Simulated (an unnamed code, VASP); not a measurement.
# Two plane-wave programs on Cs

File POSCAR:

```
Cs
1.0
    3.2539400000     -4.5524600000      0.0110200000
    2.9568800000      4.3457300000     -0.0882000000
   -2.7050400000      0.0376800000      4.4123400000
Cs
1
Direct
    0.0000000000      0.0000000000      0.5000000000
```

Contents of INCAR.step1:

```
SYSTEM = Cs
  PREC = Accurate
  ENCUT = 520
  ISMEAR = -1
  SIGMA = 0.15
  LREAL = .FALSE.
  LASPH = .TRUE.
  NELM = 60
  NBANDS = 10
  GGA = PE
  ALGO = Normal
  EDIFF = 1E-4
  LWAVE = .TRUE.
  LCHARG = .FALSE.
```

The input INCAR.step2:

```
SYSTEM = Cs
  PREC = Accurate
  ENCUT = 520
  EDIFF = 1E-6
  ISMEAR = -1
  SIGMA = 0.15
  LREAL = .FALSE.
  LASPH = .TRUE.
  NELM = 60
  ALGO = Normal
  ISIF = 2
  LWAVE = .FALSE.
  LCHARG = .FALSE.
  METAGGA = R2SCAN
  LMIXTAU = .TRUE.
  NBANDS = 10
  ISTART = 1
```

KPOINTS

```
regular mesh
0
G
  4 5 5
  0 0 0
```

Input for the unnamed code:

```yaml
crystal:
  lattice:
    - [3.25394, -4.55246, 0.01102]
    - [2.95688, 4.34573, -0.0882]
    - [-2.70504, 0.03768, 4.41234]
  atoms:
    - { symbol: Cs, position: [0.0, 0.0, 0.5] }
basis:
  ecutwfc: 650.0
  xc_grid: 2
kpoints:
  mp_grid:
    grid: [4, 5, 5]
hamiltonian:
  xc: r2scan
scf:
  convergence:
    dr2_threshold: 1.0e-09
  occupations:
    method: fermi_dirac
    width: 0.15
  eigensolver:
    kind: auto
    full_accuracy: true
output:
  forces: true
  stress: true
```

Alike in both runs: task single point; functional r2SCAN; k mesh 4 × 5 × 5; occupations fermi-dirac, width 0.15 eV; no spin polarisation.

|  | VASP | unnamed code |
| --- | --- | --- |
| version | VASP 6.6.1 | unnamed code |
| potentials or method | VASP PAW PBE potentials, release 64 (Cs_sv), cutoff 520 eV | plane waves, PAW |
| valence electrons in the cell | 9 | 9 |

```tsv
	VASP	unnamed code	unnamed code less VASP
pressure (GPa)	0.0	0.0	+0.01
traceless stress, the component that is largest in VASP (GPa)	-0.11	-0.11	0.000
```

VASP's potentials were made for PBE, not for r2SCAN. The unnamed code's warnings: stress scf threshold loose.

Neither program's run includes spin-orbit coupling.
